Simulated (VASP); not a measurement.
# Ti7InO15 (a cell with a defect) in VASP: notebook

Ti7InO15 (a cell with a defect) is run at these levels: PBE; tasks: single point.

Everything below comes from runs of VASP 6.6.1. Logs are shortened: lines on timing, memory, paths and dates and some standing lists are left out, and cuts for length are marked.

**1. The cell of the first run**

The cell holds a defect, 23 atoms: a = 6.567 Å, b = 6.567 Å, c = 5.927 Å, α = 90.00°, β = 90.00°, γ = 90.00°.

**2. Single point, PBE**

The input, INCAR:

```
PREC = Accurate ; ENCUT = 520
EDIFF = 1E-6 ; ISMEAR = -1
SIGMA = 0.01 ; LREAL = F
LASPH = T ; NELM = 120
ALGO = Normal ; ISIF = 2
LWAVE = F ; LCHARG = F
GGA = PE ; NBANDS = 110
NELECT = 186.0 ; GGA_COMPAT = F
```

The input, KPOINTS:

```
regular mesh
0
Gamma
  1 1 1
```

The input, POSCAR:

```
Ti7InO15
1.0
    4.6435389800      4.6435389800      0.0000000000
   -4.6435389800      4.6435389800      0.0000000000
    0.0000000000      0.0000000000      5.9273749100
Ti In O
7 1 15
Direct
   -0.0400301367      0.4924049329     -0.0578724992
    0.4860968132      0.0277776283     -0.0294799979
   -0.0169417120     -0.0294616887      0.1993511492
    0.0639198898      0.5158122954      0.4611037840
    0.4630956064     -0.0050466896      0.4741073481
   -0.0196843400      0.0271842232      0.7025590693
    0.4819355474      0.4495809143      0.7446485277
    0.5650515719      0.5674284229      0.3065900213
    0.2500386031      0.5622868703      0.2636377863
    0.6763161704     -0.0794968022      0.2703792192
   -0.0272934072      0.1888731857      0.0189176493
   -0.0127814153      0.7863607942     -0.0197013015
    0.5260413470      0.3608701267      0.0227024614
    0.2921069481     -0.0176079065      0.2304652600
    0.8586971095      0.5023107397      0.2504420629
    0.1936304409      0.4659496796      0.7757064586
    0.6894853287      0.0209312338      0.7766861503
    0.0142811335      0.2035469077      0.4811548187
    0.4706505123      0.7194596652      0.6175376209
    0.0094497968      0.8041301077      0.5259395681
    0.4954498088      0.2806532917      0.4916982719
    0.2879419136      0.0384574138      0.7714568539
    0.7834649425      0.4905493439      0.7186346510
```

Potentials or basis: VASP PAW PBE potentials, release 64 (Ti_sv, In_d, O).

Run with:

```bash
$ cat potpaw_PBE.64/Ti_sv/POTCAR potpaw_PBE.64/In_d/POTCAR potpaw_PBE.64/O/POTCAR > POTCAR
$ mpirun -np 1 vasp_gam > vasp.out
```

OUTCAR:

```text
PREC = Accurate
   ENCUT = 520
   EDIFF = 1E-6
   ISMEAR = -1
   LREAL = F
   LASPH = T
   NELM = 120
   ISIF = 2
   GGA = PE
   NELECT = 186.0

 ion  position               nearest neighbor table
   1  0.960  0.492  0.942-  23 1.76  16 1.83  15 1.95  12 1.95  11 2.05   8 3.41
   2  0.486  0.028  0.971-  22 1.76  17 1.76  14 2.02  13 2.22  10 2.28
   3  0.983  0.971  0.199-  12 1.77  11 1.79  14 2.04  10 2.08  20 2.23  18 2.27
   4  0.064  0.516  0.461-   9 1.72  15 1.84  20 1.96  16 2.08  18 2.08  23 2.40   8 3.42   8 3.43

   5  0.463  0.995  0.474-  14 1.83  21 1.89  10 1.91  19 2.00  22 2.12  17 2.34   8 3.05
   6  0.980  0.027  0.703-  18 1.76  20 1.81  17 1.96  22 2.06  11 2.16  12 2.28
   7  0.482  0.450  0.745-  13 1.77  21 1.87  16 1.91  19 1.93  23 2.00   8 2.76   8 3.46
   8  0.565  0.567  0.307-  15 2.00   9 2.08  13 2.18  19 2.19  21 2.23  10 2.44   7 2.76  23 2.88
                             5 3.05   1 3.41   4 3.42   4 3.43   7 3.46
   9  0.250  0.562  0.264-   4 1.72   8 2.08
  10  0.676  0.921  0.270-   5 1.91   3 2.08   2 2.28   8 2.44
  11  0.973  0.189  0.019-   3 1.79   1 2.05   6 2.16
  12  0.987  0.786  0.980-   3 1.77   1 1.95   6 2.28
  13  0.526  0.361  0.023-   7 1.77   8 2.18   2 2.22
  14  0.292  0.982  0.230-   5 1.83   2 2.02   3 2.04
  15  0.859  0.502  0.250-   4 1.84   1 1.95   8 2.00
  16  0.194  0.466  0.776-   1 1.83   7 1.91   4 2.08
  17  0.689  0.021  0.777-   2 1.76   6 1.96   5 2.34
  18  0.014  0.204  0.481-   6 1.76   4 2.08   3 2.27
  19  0.471  0.719  0.618-   7 1.93   5 2.00   8 2.19
  20  0.009  0.804  0.526-   6 1.81   4 1.96   3 2.23
  21  0.495  0.281  0.492-   7 1.87   5 1.89   8 2.23
  22  0.288  0.038  0.771-   2 1.76   6 2.06   5 2.12
  23  0.783  0.491  0.719-   1 1.76   7 2.00   4 2.40   8 2.88

  LATTYP: Found a simple tetragonal cell.
 ALAT       =     6.5669558029
 C/A-ratio  =     0.9026061828

  Lattice vectors:

 A1 = (   4.6435389800,   4.6435389800,   0.0000000000)
 A2 = (  -4.6435389800,   4.6435389800,   0.0000000000)
 A3 = (   0.0000000000,   0.0000000000,   5.9273749100)

Analysis of symmetry for initial positions (statically):
=====================================================================
 Subroutine PRICEL returns:
 Original cell was already a primitive cell.

 Routine SETGRP: Setting up the symmetry group for a
 simple tetragonal supercell.

 Subroutine GETGRP returns: Found  1 space group operations
 (whereof  1 operations were pure point group operations)
 out of a pool of 16 trial point group operations.

The static configuration has the point symmetry C_1 .

Analysis of symmetry for dynamics (positions and initial velocities):
=====================================================================
 Subroutine PRICEL returns:
 Original cell was already a primitive cell.

 Routine SETGRP: Setting up the symmetry group for a
 simple tetragonal supercell.

 Subroutine GETGRP returns: Found  1 space group operations
 (whereof  1 operations were pure point group operations)
 out of a pool of 16 trial point group operations.

The dynamic configuration has the point symmetry C_1 .

 Subroutine INISYM returns: Found  1 space group operations
 (whereof  1 operations are pure point group operations),
 and found     1 'primitive' translations

----------------------------------------------------------------------------------------

                                     Primitive cell

  volume of cell :     255.6175

  direct lattice vectors                    reciprocal lattice vectors
     4.643538980  4.643538980  0.000000000     0.107676495  0.107676495  0.000000000
    -4.643538980  4.643538980  0.000000000    -0.107676495  0.107676495  0.000000000
     0.000000000  0.000000000  5.927374910     0.000000000  0.000000000  0.168708748

  length of vectors
     6.566955803  6.566955803  5.927374910     0.152277559  0.152277559  0.168708748

  position of ions in fractional coordinates (direct lattice)
     0.959969863  0.492404933  0.942127501
     0.486096813  0.027777628  0.970520002
     0.983058288  0.970538311  0.199351149
     0.063919890  0.515812295  0.461103784
     0.463095606  0.994953310  0.474107348
     0.980315660  0.027184223  0.702559069
[... 15 lines left out ...]
     0.287941914  0.038457414  0.771456854
     0.783464942  0.490549344  0.718634651

  ion indices of the primitive-cell ions
   primitive index   ion index
                 1           1
                 2           2
                 3           3
                 4           4
                 5           5
                 6           6
[... 15 lines left out ...]
                22          22
                23          23

----------------------------------------------------------------------------------------

 KPOINTS: regular mesh

Automatic generation of k-mesh.
 Grid dimensions read from file:
 generate k-points for:    1    1    1

 Generating k-lattice:

  Cartesian coordinates                     Fractional coordinates (reciprocal lattice)
     0.107676495  0.107676495  0.000000000     1.000000000  0.000000000  0.000000000
    -0.107676495  0.107676495  0.000000000     0.000000000  1.000000000  0.000000000
     0.000000000  0.000000000  0.168708748     0.000000000  0.000000000  1.000000000

  Length of vectors
     0.152277559  0.152277559  0.168708748

  Shift w.r.t. Gamma in fractional coordinates (k-lattice)
     0.000000000  0.000000000  0.000000000

 Subroutine IBZKPT returns following result:
 ===========================================

 Found      1 irreducible k-points:

 Following reciprocal coordinates:
            Coordinates               Weight
  0.000000  0.000000  0.000000      1.000000
   k-points           NKPTS =      1   k-points in BZ     NKDIM =      1   number of bands    NBANDS=    110
   number of dos      NEDOS =    301   number of ions     NIONS =     23
   total plane-waves  NPLWV = 120000
   dimension x,y,z NGX =    50 NGY =   50 NGZ =   48
   dimension x,y,z NGXF=   100 NGYF=  100 NGZF=   96
   ions per type =               7   1  15
   NGX,Y,Z   is equivalent  to a cutoff of  12.66, 12.66, 13.46 a.u.
   NGXF,Y,Z  is equivalent  to a cutoff of  25.32, 25.32, 26.93 a.u.
 SYSTEM =  unknown system
   PREC   = accura    normal or accurate (medium, high low for compatibility)
   ISTART =      0    job   : 0-new  1-cont  2-samecut
   ICHARG =      2    charge: 1-file 2-atom 10-const
   ISPIN  =      1    spin polarized calculation?
   LNONCOLLINEAR =      F non collinear calculations
   LSORBIT =      F    spin-orbit coupling
   LASPH  =      T    aspherical Exc in radial PAW
   ENCUT  =  520.0 eV  38.22 Ry    6.18 a.u.  12.21 12.21 11.02*2*pi/ulx,y,z
   NELM   =    120;   NELMIN=  2; NELMDL= -5     # of ELM steps
   EDIFF  = 0.1E-05   stopping-criterion for ELM
   LREAL  =      F    real-space projection
   EDIFFG = 0.1E-04   stopping-criterion for IOM
   NSW    =      0    number of steps for IOM
   IBRION =     -1    ionic relax: 0-MD 1-quasi-New 2-CG
   NFREE  =      0    steps in history (QN), initial steepest desc. (CG)
   ISIF   =      2    stress and relaxation
   ISYM   =      2    0-nonsym 1-usesym 2-fastsym
   POTIM  = 0.5000    time-step for ionic-motion
   TEBEG  =    0.0;   TEEND  =   0.0 temperature during run
   PSTRESS=    0.0 pullay stress
   NELECT =     186.0000    total number of electrons
   NUPDOWN=      -1.0000    fix difference up-down
   EMIN   =  10.00;   EMAX   =-10.00  energy-range for DOS
   EFERMI =   0.00;   METHOD = LEGACY
   ISMEAR =    -1;   SIGMA  =   0.01  broadening in eV -4-tet -1-fermi 0-gaus
   EFERMI_NEDOS =   21; number of points for ismear=-14 and -15
   IALGO  =     38    algorithm
   IMIX   =      4    mixing-type and parameters
     AMIX     =   0.40;   BMIX     =  1.00
     AMIX_MAG =   1.60;   BMIX_MAG =  1.00
  volume/ion in A,a.u.               =      11.11        75.00
  Fermi-wavevector in a.u.,A,eV,Ry     =   1.472478  2.782581 29.500054  2.168193
  Thomas-Fermi vector in A             =   2.587488
   LORBIT       =      0    0 simple, 1 ext, 2 COOP (PROOUT), +10 PAW based schemes
   GGA     = PE    functional components
   LHFCALC =     F    Hartree Fock is set to
   AEXX    =    0.0000 exact exchange contribution
   IVDW    =     0    specifies the selected vdW correction
   LEPSILON=     F    determine dielectric tensor
   LRPA    =     F    only Hartree local field effects (RPA)
 non-spin polarized calculation
  energy-cutoff  :      520.00
  volume of cell :      255.62
 maximum number of plane-waves:      3432
 NGX is ok and might be reduce to    50
   NGX = 25   NGY = 25   NGZ = 23

 number of electron     185.9999994 magnetization

 Free energy of the ion-electron system (eV)
  ---------------------------------------------------
  ext. energy  EPLUGINS =         0.00000000
  ---------------------------------------------------
  free energy    TOTEN  =      -199.83794631 eV

  energy without entropy =     -199.83794631  energy(sigma->0) =     -199.83794631

 E-fermi :   4.8477     XC(G=0): -11.0544

 val. band max:        4.4237988773   @ k =   0.0000   0.0000   0.0000
 cond. band min:       6.7975774978   @ k =   0.0000   0.0000   0.0000
 fundamental gap:      2.3737786205
 Fermi energy:         4.8477152205

 k-point     1 :       0.0000    0.0000    0.0000
  band No.  band energies     occupation
      1     -52.3525      2.00000
      2     -52.3062      2.00000
      3     -51.8633      2.00000
      4     -51.6181      2.00000
      5     -51.5887      2.00000
      6     -51.4730      2.00000
[... 97 lines left out ...]
    104       8.1328      0.00000
    105       8.2439      0.00000
 [bands above 105 left out]

------------------------ aborting loop because EDIFF is reached ----------------------------------------

  FORCE on cell =-STRESS in cart. coord.  units (eV):
  Direction    XX          YY          ZZ          XY          YZ          ZX
  --------------------------------------------------------------------------------------
  -------------------------------------------------------------------------------------
  Total        2.5095889     -4.9901322      8.6794405      7.1325884     -0.6935480      0.6419034
  in kB       15.7297775    -31.2775012     54.4016067     44.7061390     -4.3470686      4.0233670
  external PRESSURE =      12.9512943 kB  Pullay stress =       0.0000000 kB

 VOLUME and BASIS-vectors are now :
 -----------------------------------------------------------------------------
  energy-cutoff  :      520.00
  volume of cell :      255.62
      direct lattice vectors                 reciprocal lattice vectors
     4.643538980  4.643538980  0.000000000     0.107676495  0.107676495  0.000000000
    -4.643538980  4.643538980  0.000000000    -0.107676495  0.107676495  0.000000000
     0.000000000  0.000000000  5.927374910     0.000000000  0.000000000  0.168708748

 POSITION                                       TOTAL-FORCE (eV/Angst)
 -----------------------------------------------------------------------------------
      2.17116      6.74416      5.58434         0.206662      0.159669      0.138493
      2.12822      2.38620      5.75264        -1.349899      1.751527      0.948523
      0.05814      9.07160      1.18163         0.011366      0.070132      0.141667
     -2.09838      2.69201      2.73314        -0.075787     -0.175672      0.052880
     -2.46970      6.77051      2.81021         0.368019     -0.095614      0.413036
      4.42590      4.67836      4.16433         0.105334     -0.085032      0.087624
[... 15 lines left out ...]
      1.15849      1.51565      4.57271        -0.012051     -0.061067      0.016825
      1.36016      5.91593      4.25962        -0.121368      0.135522      0.234031
 -----------------------------------------------------------------------------------
    total drift:                                0.000490      0.001358      0.001395

  FREE ENERGIE OF THE ION-ELECTRON SYSTEM (eV)
  ---------------------------------------------------
  free  energy   TOTEN  =      -199.8379463141 eV

  energy  without entropy=     -199.8379463141  energy(sigma->0) =     -199.83794631
```

It took 54 s on 1 thread of Intel Xeon (Emerald Rapids), shared host; peak memory 0.32 GiB.

What came out:

```yaml
Free_energy: -199.8379 eV
Largest_force: 2.406 eV/Å
```

Forces in eV/Å, atoms in the order of the input:
```
Ti   0.207  0.160  0.138
Ti  -1.350  1.752  0.949
Ti   0.011  0.070  0.142
Ti  -0.076 -0.176  0.053
Ti   0.368 -0.096  0.413
Ti   0.105 -0.085  0.088
Ti  -0.009  0.187 -0.227
In  -0.119 -0.415 -0.631
O    0.034 -0.155 -0.419
O   -0.132  0.088 -0.196
O   -0.051  0.136 -0.014
O    0.026  0.043 -0.098
O    1.412 -1.869  0.061
O   -0.133 -0.051  0.333
O   -0.258 -0.053 -0.027
O   -0.066  0.181 -0.094
O    0.215  0.146 -0.324
O   -0.147  0.040  0.055
O    0.051  0.096 -0.501
O    0.086 -0.037 -0.115
O   -0.042 -0.036  0.164
O   -0.012 -0.061  0.017
O   -0.121  0.136  0.234
```

Caveat: the k points lie up to 1.06 Å⁻¹ apart, too coarse for converged energies, forces and pressures; the cell carries a net charge on a neutralising background, which shifts energy and pressure; the cell is charged against a uniform background, so pressure and absolute levels hang on convention; spin-orbit coupling is left out, which moves the levels of the heavy elements.

**3. Single point, PBE**

The input, INCAR:

```
SYSTEM = Ti7InO15
ALGO = Normal
EDIFF = 1E-6
ENCUT = 520
GGA = PE
GGA_COMPAT = .FALSE.
ISIF = 2
ISMEAR = -1
LASPH = .TRUE.
LCHARG = .TRUE.
LELF = .TRUE.
LREAL = .FALSE.
LVHAR = .TRUE.
LWAVE = .FALSE.
NBANDS = 110
NELECT = 186.0
NELM = 120
PREC = Accurate
SIGMA = 0.01
```

The input, KPOINTS:

```
k-points
0
G
  1 1 1
  0 0 0
```

The input, POSCAR:

```
Ti7InO15
1.0
    4.6435389800      4.6435389800      0.0000000000
   -4.6435389800      4.6435389800      0.0000000000
    0.0000000000      0.0000000000      5.9273749100
Ti In O
7 1 15
Direct
   -0.0301047327      0.4888972634     -0.0439823706
    0.4869180618     -0.0723969372     -0.0429006101
   -0.0139340921     -0.0245111542      0.2050658206
    0.0474055458      0.5068402592      0.4636705189
    0.4758413808      0.0050870683      0.4628136471
   -0.0139582117      0.0235181616      0.7094366501
    0.4806481672      0.4895407382      0.7368779715
    0.5444393836      0.5301416679      0.2954926973
    0.2293151849      0.5205878556      0.2553896156
    0.6913109837     -0.0452862571      0.2779557604
   -0.0183067269      0.1907990875      0.0203811977
   -0.0110272575      0.7831297456     -0.0055424198
    0.5266130015      0.6466798304     -0.0092351169
    0.2996985717     -0.0151436222      0.2288289539
    0.8431754351      0.4923602472      0.2557602688
    0.2027678682      0.4652375073      0.7832696717
    0.6908364534      0.0188352031      0.7845923483
    0.0164708427      0.2028149229      0.4901216886
    0.4701772741      0.7169894588      0.5722949959
    0.0076159585      0.7987797703      0.5293964103
    0.4906561590      0.2843488567      0.5105772869
    0.2898540328      0.0187452933      0.7746734549
    0.7847459698      0.4714978187      0.7409936214
```

Potentials or basis: VASP PAW PBE potentials, release 64 (Ti_sv, In_d, O).

Run with:

```bash
$ cat potpaw_PBE.64/Ti_sv/POTCAR potpaw_PBE.64/In_d/POTCAR potpaw_PBE.64/O/POTCAR > POTCAR
$ mpirun -np 1 vasp_gam > vasp.out
```

Wall time 82 s (1 thread of Intel Xeon (Emerald Rapids), shared host); peak memory 0.32 GiB.

Results (log left out):

```
Free energy   : -200.2433 eV
Largest force : 0.995 eV/Å
```

Forces on the atoms (eV/Å):
```
Ti   0.167  0.088  0.188
Ti   0.013  0.159  0.327
Ti   0.049  0.049  0.157
Ti  -0.081 -0.234  0.135
Ti   0.180  0.023  0.163
Ti   0.119 -0.077  0.155
Ti  -0.086  0.206 -0.061
In   0.086 -0.441 -0.313
O    0.169 -0.338 -0.286
O   -0.084  0.253 -0.072
O    0.019  0.094 -0.023
O    0.065 -0.029  0.017
O   -0.767  0.601 -0.204
O   -0.032 -0.033  0.072
O   -0.111 -0.177  0.015
O    0.051  0.077 -0.010
O    0.108  0.062 -0.097
O   -0.040  0.031  0.001
O    0.008  0.032 -0.474
O    0.082 -0.085 -0.047
O   -0.041 -0.040  0.188
O    0.075 -0.128  0.006
O    0.052 -0.092  0.164
```

Levels at points of the mesh, in eV from the Fermi level:
| k point | band 91 | band 92 | band 93 | band 94 | band 95 | band 96 |
| --- | --- | --- | --- | --- | --- | --- |
| (0.00, 0.00, 0.00) | -0.75 | -0.67 | -0.26 | 2.35 | 2.50 | 2.68 |

Caveat: the k points lie up to 1.06 Å⁻¹ apart, too coarse for converged energies, forces and pressures; the cell carries a net charge on a neutralising background, which shifts energy and pressure; the cell is charged against a uniform background, so pressure and absolute levels hang on convention; spin-orbit coupling is left out, which moves the levels of the heavy elements.
